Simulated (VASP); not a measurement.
**BH7C16: single point with PBE**

The system is BH7C16, a slab with vacuum.

```
H C B
1.0
     5.04874    0.00000    0.00000
     2.52437    4.37234    0.00000
     0.00000    0.00000   16.67643
H C B
7 16 1
Direct
  0.16667 0.16667 0.05996
  0.66667 0.16667 0.05996
  0.16667 0.66667 0.05996
  0.66667 0.66667 0.05996
  0.48251 0.00587 0.34729
  0.32973 0.67418 0.42085
  0.80058 0.39586 0.40233
  0.16667 0.16667 0.12593
  0.66667 0.16667 0.12593
  0.16667 0.66667 0.12593
  0.66667 0.66667 0.12593
  0.83333 0.33333 0.15683
  0.33333 0.33333 0.15683
  0.83333 0.83333 0.15683
  0.33333 0.83333 0.15683
  0.82882 0.33717 0.25319
  0.32563 0.34046 0.25217
  0.82605 0.83904 0.25376
  0.32499 0.83873 0.25065
  0.99042 0.00635 0.27158
  0.48812 0.00729 0.28104
  0.99011 0.50743 0.27123
  0.49689 0.50547 0.28350
  0.54238 0.52393 0.37690
```

```
Program             : VASP 6.6.1
Task                : single point
Functional          : PBE
Potentials or basis : VASP PAW PBE potentials, release 64 (H, C, B)
Cutoff              : 520 eV
k mesh              : 3 × 3 × 1
Occupations         : gaussian, width 0.05 eV
Spin                : no spin polarisation
```

```json
{
 "Largest force": "1.556 eV/Å",
 "Band gap on the k mesh": "0.21 eV (least direct gap 0.57 eV)"
}
```

Forces in eV/Å, atoms in the order of the input:
```
H   -0.006  0.027 -0.127
H    0.042  0.009 -0.113
H   -0.042  0.024 -0.139
H    0.019 -0.038 -0.115
H    0.151 -0.020  0.052
H   -0.039  0.006 -0.008
H   -0.053 -0.128  0.074
C    0.013 -0.002  1.323
C   -0.104  0.003  1.304
C    0.016 -0.014  1.321
C   -0.045  0.100  1.276
C    0.135 -0.069 -1.548
C    0.249  0.133 -0.774
C   -0.267  0.200 -1.509
C    0.052 -0.088 -1.038
C    0.045 -0.016 -0.057
C    0.001  0.007 -0.023
C   -0.060  0.018 -0.046
C   -0.023 -0.019  0.004
C    0.008  0.032 -0.024
C    0.063  0.031 -0.014
C   -0.024 -0.026  0.097
C   -0.037  0.026 -0.070
B   -0.094 -0.193  0.157
```

Levels at points of the mesh, in eV from the valence-band top:
```csv
k point,band 35,band 36,band 37,band 38,band 39,band 40
"(0.00, 0.00, 0.00)",-1.42,-1.40,-0.53,0.22,2.01,2.26
```

Run time: 11 min on 1 thread of Intel Xeon 8259CL, on a shared host, peak memory 0.47 GiB.

Caveat: the k points lie up to 0.48 Å⁻¹ apart; there is no dipole correction, which matters where the two faces differ.
